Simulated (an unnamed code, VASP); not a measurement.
## One calculation of Bi2Se3, two programs

File INCAR:

```
PREC     = Accurate       # precision mode
ENCUT    = 400            # plane-wave cutoff, eV
EDIFF    = 1E-6           # SCF threshold, eV
ISMEAR   = 0              # smearing method
SIGMA    = 0.05           # smearing width, eV
LREAL    = False          # projectors in reciprocal space
LASPH    = True           # aspherical terms in the spheres
NELM     = 120            # most SCF steps
ALGO     = Normal         # electronic algorithm
ISIF     = 2              # what is computed and relaxed
LWAVE    = False          # write WAVECAR
LCHARG   = False          # write CHGCAR
LDIPOL   = True         
IDIPOL   = 3            
DIPOL    = 0.5 0.5 0.500
GGA      = PE             # functional
NBANDS   = 59             # bands
GGA_COMPAT= False        
NELMDL   = -8
```

File KPOINTS:

```
regular mesh
0
Gamma
  9 9 1
```

File POSCAR:

```
Bi2Se3
1.0
    4.1904203048      0.0000000000      0.0000000000
   -2.0952101524      3.6290104365      0.0000000000
    0.0000000000      0.0000000000     32.4569294678
Se Bi
6 4
Direct
    0.0000000000      0.0000000000      0.2310754629
    0.6666666667      0.3333333333      0.3392696265
    0.3333333333      0.6666666667      0.4474637901
    0.6666666667      0.3333333333      0.5525362099
    0.3333333333      0.6666666667      0.6607303735
    0.0000000000      0.0000000000      0.7689245371
    0.3333333333      0.6666666667      0.2791829649
    0.0000000000      0.0000000000      0.3993562881
    0.0000000000      0.0000000000      0.6006437119
    0.6666666667      0.3333333333      0.7208170351
```

Input for the unnamed code:

```yaml
crystal:
  lattice:
    - [4.1904203048, 0.0, 0.0]
    - [-2.0952101524, 3.6290104365, 0.0]
    - [0.0, 0.0, 32.4569294678]
  atoms:
    - { symbol: Se, position: [0.0, 0.0, 0.2310754629] }
    - { symbol: Bi, position: [0.3333333333, 0.6666666667, 0.2791829649] }
    - { symbol: Se, position: [0.6666666667, 0.3333333333, 0.3392696265] }
    - { symbol: Bi, position: [0.0, 0.0, 0.3993562881] }
    - { symbol: Se, position: [0.3333333333, 0.6666666667, 0.4474637901] }
    - { symbol: Se, position: [0.6666666667, 0.3333333333, 0.5525362099] }
    - { symbol: Bi, position: [0.0, 0.0, 0.6006437119] }
    - { symbol: Se, position: [0.3333333333, 0.6666666667, 0.6607303735] }
    - { symbol: Bi, position: [0.6666666667, 0.3333333333, 0.7208170351] }
    - { symbol: Se, position: [0.0, 0.0, 0.7689245371] }
basis:
  ecutwfc: 420
kpoints:
  mp_grid: { grid: [9, 9, 1] }
hamiltonian:
  xc: pbe
scf:
  occupations: { method: gaussian, width: 0.05 }
output:
  forces: true
  stress: true
  eigenvalues: true
  write_density: true
  write_potential: true
  elf: true
  volumetric_format: npy
efield:
  axis: 3
  dipole_correction: true
```

Alike in both runs: task single point; functional PBE; k mesh 9 × 9 × 1; occupations gaussian, width 0.05 eV; no spin polarisation.

|  | VASP | unnamed code |
| --- | --- | --- |
| version | VASP 6.6.1 | unnamed code |
| potentials or method | VASP PAW PBE potentials, release 64 (Se, Bi_d) | scalar-relativistic, plane waves, PAW |
| plane-wave cutoff (eV) | 400 | 420 |
| valence electrons in the cell | 96 | 156 |

VASP gave:

```
gap on the k mesh at the Fermi level (eV) : 0.79
least direct gap on the mesh (eV)         : 0.83
rms of the force components (eV/Å)        : 0.006
```

Task: Which values does the unnamed code return?

Result: gap on the k mesh at the Fermi level (eV): 0.79; least direct gap on the mesh (eV): 0.83; rms of the force components (eV/Å): 0.007.

The functional is the same, so the differences come from potentials, cutoffs and numerics. VASP's potentials hold 96 valence electrons a cell and the unnamed code's 156, so a difference there can come from the potentials and not from the codes. The unnamed code's warnings: xc potential rough in thin density.

Neither program's run includes spin-orbit coupling.

Time and hardware:

- unnamed code: 40 s of wall time on 1 thread of an Intel Xeon 6975P-C (Granite Rapids), started by `dft run input.yaml --threads 1 --pin off --max-ram 2560MiB --backend cpu --events-out ev --progress --plain --runs-dir out`.

Each time is that of a single run on a host shared with other jobs, which can slow it. A run may also have computed things that aren't shown. The unnamed code was a development build.
